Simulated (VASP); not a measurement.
Runs of VASP 6.6.1 on KTaO3. The structure is that of space group Pm-3m (No. 221), or close to it. The cells are those of the table. 

| task | level | potentials or basis | cell | k mesh | cutoff (eV) | grid for exact exchange (PRECFOCK) | share of exact exchange | screening parameter | gap on the mesh (eV) | pressure (GPa) |
| --- | --- | --- | --- | --- | --- | --- | --- | --- | --- | --- |
| single point | r2SCAN | VASP PAW PBE potentials, release 64 (K_sv, Ta_sv_GW, O) | a = 3.990, b = 3.990, c = 4.150 Å, 5 atoms | 6 × 6 × 6 | 770 | - | - | - | 2.46 | -6.9 |
| single point | HSE06 | VASP PAW PBE potentials, release 64 (K_sv, Ta_pv, O) | a = 3.990, b = 3.990, c = 4.030 Å, 5 atoms | 4 × 4 × 4 | 520 | Fast | 0.25 | 0.2079 1/Å | 3.44 | -2.3 |
| dielectric tensor | r2SCAN | VASP PAW PBE potentials, release 64 (K_sv, Ta_pv, O) | a = 3.990, b = 3.990, c = 4.030 Å, 5 atoms | 6 × 6 × 6 | 520 | - | - | - | 2.56 | - |
| single point | HSE06 | VASP PAW PBE potentials, release 64 (K_sv, Ta_sv_GW, O) | a = 3.990, b = 3.990, c = 4.150 Å, 5 atoms | 4 × 4 × 4 | 520 | Normal | 0.25 | 0.2079 1/Å | (a) | (b) |

Alike in all rows: no spin polarisation; smearing gaussian 0.01 eV.

Estimate the missing entries.

(a) 3.36; (b) -8.3.

Caveats: the PAW data sets were made with another functional, which shifts forces and pressure a little; spin-orbit coupling is left out, which moves the levels of the heavy elements; the stress differs along the axes, from -15 to -3 GPa (at least some runs); the stress differs along the axes, from -16 to -4 GPa (at least some runs).

A k mesh can miss the band edges, and the runs leave out spin-orbit coupling on Ta.

The runs don't all hold the same shells in valence.

Timing: 4 timed runs behind this (inputs of 5 atoms) took 4.4 min to 2.6 h of wall time each, on 1 to 4 MPI ranks of various AMD EPYC and Intel Xeon processors. Of these: r2SCAN single point, 4.4 min on one MPI rank; HSE06 single point (2 runs), 9.9 to 50 min each on 1 to 4 MPI ranks. Launch command of the longest: `mpirun -np 1 vasp_std > vasp.out`. This isn't a like-for-like benchmark. The hosts were shared with other jobs, which can slow a run.
